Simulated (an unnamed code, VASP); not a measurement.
**WF6: VASP beside the unnamed code**

```
W F
1.0
     7.17473    0.00000    0.00000
     0.00000    6.32742    0.00000
     0.00000    0.00000   26.44329
W F
1 6
Direct
  0.69618 0.05296 0.60350
  0.71207 0.32080 0.63189
  0.68438 0.78730 0.57464
  0.44387 0.09402 0.59296
  0.95007 0.01972 0.61339
  0.64798 0.93811 0.66646
  0.74540 0.17316 0.53984
```

Alike in both runs: task single point; functional PBE; dispersion D3(BJ); k mesh 2 × 3 × 1; occupations gaussian, width 0.05 eV; no spin polarisation.

|  | VASP | unnamed code |
| --- | --- | --- |
| version | VASP 6.6.1 | unnamed code |
| potentials or method | VASP PAW PBE potentials, release 64 (W_sv, F) | scalar-relativistic, plane waves, PAW |
| plane-wave cutoff (eV) | 520 | 420 |
| valence electrons in the cell | 56 | 56 |

The unnamed code gave:

```
gap on the k mesh at the Fermi level (eV) : 5.19
rms of the force components (eV/Å)        : 0.263
```

Question: Estimate VASP's values.

Answer: gap on the k mesh at the Fermi level (eV): 5.16; rms of the force components (eV/Å): 0.344.

Atom by atom the forces differ by 0.221 eV/Å (rms over components). One of these differences is far larger than is usual between the two programs; its cause wasn't traced.

The k mesh is coarse, so the values compare programs but aren't converged. Spin-orbit coupling is off throughout.

Time and hardware:

|  | VASP | unnamed code |
| --- | --- | --- |
| wall time | not given | 3 s |
| run on | 1 core | 4 threads |
| processor | Intel Xeon 6975P-C (Granite Rapids) | Intel Xeon 6975P-C (Granite Rapids) |
| launch command | `mpirun -np 1 vasp_std > vasp.out` | `dft run input.yaml --threads 4 --pin off --max-ram 10240MiB --backend cpu --events-out ev --progress --plain --runs-dir out` |

Each time is that of a single run on a shared host, so it is rough. A time includes anything else that the run computed. The unnamed code was a development build.
